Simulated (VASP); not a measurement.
# SrLiH3 (Pmm2) in VASP: notebook, part 2 of 2

VASP 6.6.1.

## Step 3: Single point, PBE

INCAR reads:

```
PREC = Accurate
ENCUT = 750
EDIFF = 1E-6
ISMEAR = 0
SIGMA = 0.01
LREAL = False
LASPH = True
NELM = 120
ALGO = Normal
ISIF = 2
LWAVE = False
LCHARG = True
GGA = PE
LELF = True
LVHAR = True
NBANDS = 16
GGA_COMPAT = False
```

KPOINTS reads:

```
Automatic mesh
0
Gamma
  3 3 3
```

POSCAR reads:

```
SrLiH3
1.0
    4.6307910000      0.0000000000      0.0000000000
    0.0000000000      4.6307910000      0.0000000000
    0.0000000000      0.0000000000      4.6307910000
Li Sr H
1 1 3
Direct
    0.0000000000      0.0000000000      0.0000000000
    0.5000000000      0.5000000000      0.5000000000
    0.0000000000      0.5100000000      0.5000000000
    0.5000000000      0.0000000000      0.5000000000
    0.5000000000      0.5000000000      0.0000000000
```

Potentials or basis: VASP PAW PBE potentials, release 64 (Li_sv, Sr_sv, H).

On the command line:

```sh
$ cat potpaw_PBE.64/Li_sv/POTCAR potpaw_PBE.64/Sr_sv/POTCAR potpaw_PBE.64/H/POTCAR > POTCAR
$ mpirun -np 1 vasp_std > vasp.out
```

OUTCAR:

```text
PREC = Accurate
   ENCUT = 750
   EDIFF = 1E-6
   ISMEAR = 0
   LREAL = False
   LASPH = True
   NELM = 120
   ISIF = 2
   GGA = PE

 ion  position               nearest neighbor table
   1  0.000  0.000  0.000-
   2  0.500  0.500  0.500-   4 2.32   5 2.32   5 2.32   4 2.32   3 2.32   3 2.32
   3  0.000  0.510  0.500-   2 2.32   2 2.32
   4  0.500  0.000  0.500-   2 2.32   2 2.32
   5  0.500  0.500  0.000-   2 2.32   2 2.32

  LATTYP: Found a simple cubic cell.
 ALAT       =     4.6307910000

  Lattice vectors:

 A1 = (   4.6307910000,   0.0000000000,   0.0000000000)
 A2 = (   0.0000000000,   4.6307910000,   0.0000000000)
 A3 = (   0.0000000000,   0.0000000000,   4.6307910000)

Analysis of symmetry for initial positions (statically):
=====================================================================
 Subroutine PRICEL returns:
 Original cell was already a primitive cell.

 Routine SETGRP: Setting up the symmetry group for a
 simple cubic supercell.

 Subroutine GETGRP returns: Found  4 space group operations
 (whereof  4 operations were pure point group operations)
 out of a pool of 48 trial point group operations.

The static configuration has the point symmetry C_2v.

Analysis of symmetry for dynamics (positions and initial velocities):
=====================================================================
 Subroutine PRICEL returns:
 Original cell was already a primitive cell.

 Routine SETGRP: Setting up the symmetry group for a
 simple cubic supercell.

 Subroutine GETGRP returns: Found  4 space group operations
 (whereof  4 operations were pure point group operations)
 out of a pool of 48 trial point group operations.

The dynamic configuration has the point symmetry C_2v.
[... 105 lines left out ...]
   IALGO  =     38    algorithm
   IMIX   =      4    mixing-type and parameters
     AMIX     =   0.40;   BMIX     =  1.00
     AMIX_MAG =   1.60;   BMIX_MAG =  1.00
  volume/ion in A,a.u.               =      19.86       134.03
  Fermi-wavevector in a.u.,A,eV,Ry     =   0.890826  1.683417 10.797193  0.793571
  Thomas-Fermi vector in A             =   2.012567
   LORBIT       =      0    0 simple, 1 ext, 2 COOP (PROOUT), +10 PAW based schemes
   GGA     = PE    functional components
   LHFCALC =     F    Hartree Fock is set to
   AEXX    =    0.0000 exact exchange contribution
   IVDW    =     0    specifies the selected vdW correction
   LEPSILON=     F    determine dielectric tensor
   LRPA    =     F    only Hartree local field effects (RPA)
 non-spin polarized calculation
 Gauss-broadening in eV      SIGMA  =   0.01
  energy-cutoff  :      750.00
  volume of cell :       99.30
 maximum number of plane-waves:      4653
 NGX is ok and might be reduce to    42

 number of electron      15.9999997 magnetization

 Free energy of the ion-electron system (eV)
  ---------------------------------------------------
  ext. energy  EPLUGINS =         0.00000000
  ---------------------------------------------------
  free energy    TOTEN  =       -13.85191495 eV

  energy without entropy =      -13.85191495  energy(sigma->0) =      -13.85191495

 E-fermi :  -1.6118     XC(G=0):  -6.7713

 val. band max:       -1.7718878210   @ k =   0.3333   0.3333   0.3333
 cond. band min:       1.0352201620   @ k =   0.3333   0.0000   0.3333
 fundamental gap:      2.8071079830
 Fermi energy:        -1.6117889812

 k-point     1 :       0.0000    0.0000    0.0000
  band No.  band energies     occupation
      1     -49.1425      2.00000
      2     -34.3049      2.00000
      3     -16.3656      2.00000
      4     -16.3654      2.00000
      5     -16.3652      2.00000
      6      -4.5485      2.00000
[... 129 lines left out ...]
      3     -16.4406      2.00000
      4     -16.4394      2.00000
      5     -16.4388      2.00000
      6      -2.5700      2.00000
[... 8 lines left out ...]
     15       6.2576      0.00000
     16       6.3566      0.00000

------------------------ aborting loop because EDIFF is reached ----------------------------------------

  FORCE on cell =-STRESS in cart. coord.  units (eV):
  Direction    XX          YY          ZZ          XY          YZ          ZX
  --------------------------------------------------------------------------------------
  -------------------------------------------------------------------------------------
  Total        0.1384915      0.1446334      0.1421164      0.0000000      0.0000000      0.0000000
  in kB        2.2344370      2.3335313      2.2929221      0.0000000      0.0000000      0.0000000
  external PRESSURE =       2.2869635 kB  Pullay stress =       0.0000000 kB

 VOLUME and BASIS-vectors are now :
 -----------------------------------------------------------------------------
  energy-cutoff  :      750.00
  volume of cell :       99.30
      direct lattice vectors                 reciprocal lattice vectors
     4.630791000  0.000000000  0.000000000     0.215945829  0.000000000  0.000000000
     0.000000000  4.630791000  0.000000000     0.000000000  0.215945829  0.000000000
     0.000000000  0.000000000  4.630791000     0.000000000  0.000000000  0.215945829

 POSITION                                       TOTAL-FORCE (eV/Angst)
 -----------------------------------------------------------------------------------
      0.00000      0.00000      0.00000         0.000000     -0.034516      0.000000
      2.31540      2.31540      2.31540         0.000000      0.013507      0.000000
      0.00000      2.36170      2.31540         0.000000      0.019294      0.000000
      2.31540      0.00000      2.31540         0.000000      0.010001      0.000000
      2.31540      2.31540      0.00000         0.000000     -0.008287      0.000000
 -----------------------------------------------------------------------------------
    total drift:                                0.000000      0.000080     -0.000000

  FREE ENERGIE OF THE ION-ELECTRON SYSTEM (eV)
  ---------------------------------------------------
  free  energy   TOTEN  =       -13.8519149545 eV

  energy  without entropy=      -13.8519149545  energy(sigma->0) =      -13.85191495
```

OSZICAR:

```text
N       E                     dE             d eps       ncg     rms          rms(c)
DAV:   1     0.708559630675E+02    0.70856E+02   -0.70524E+03   256   0.110E+03
DAV:   2    -0.844466749489E+01   -0.79301E+02   -0.72989E+02   352   0.208E+02
DAV:   3    -0.156486064997E+02   -0.72039E+01   -0.71629E+01   496   0.481E+01
DAV:   4    -0.158003527302E+02   -0.15175E+00   -0.15168E+00   280   0.745E+00
DAV:   5    -0.158038468579E+02   -0.34941E-02   -0.34938E-02   424   0.890E-01    0.230E+01
DAV:   6    -0.142915357492E+02    0.15123E+01   -0.81661E-01   304   0.377E+00    0.132E+01
DAV:   7    -0.138591979765E+02    0.43234E+00   -0.12389E+00   336   0.487E+00    0.263E+00
DAV:   8    -0.138519592720E+02    0.72387E-02   -0.12732E-01   336   0.162E+00    0.423E-01
DAV:   9    -0.138521402312E+02   -0.18096E-03   -0.11377E-02   352   0.500E-01    0.194E-01
DAV:  10    -0.138518582536E+02    0.28198E-03   -0.10651E-03   312   0.179E-01    0.192E-01
DAV:  11    -0.138519019429E+02   -0.43689E-04   -0.14043E-04   392   0.652E-02    0.696E-02
DAV:  12    -0.138519140298E+02   -0.12087E-04   -0.43762E-05   288   0.363E-02    0.236E-02
DAV:  13    -0.138519149545E+02   -0.92470E-06   -0.23468E-06   400   0.102E-02
   1 F= -.13851915E+02 E0= -.13851915E+02  d E =-.806046-114
```

Wall time 22 s (1 thread of Intel Xeon 8481C, shared host); peak memory 0.25 GiB.

Results:

- Free energy: -13.8519 eV
- Pressure: 0.2 GPa
- Largest force: 0.035 eV/Å
- Band gap on the k mesh: 2.81 eV (least direct gap 2.97 eV)

Forces in eV/Å, atoms in the order of the input:
```
Li   0.000 -0.035  0.000
Sr   0.000  0.014  0.000
H    0.000  0.019  0.000
H    0.000  0.010  0.000
H    0.000 -0.008  0.000
```

Caveat: the k points lie up to 0.45 Å⁻¹ apart.
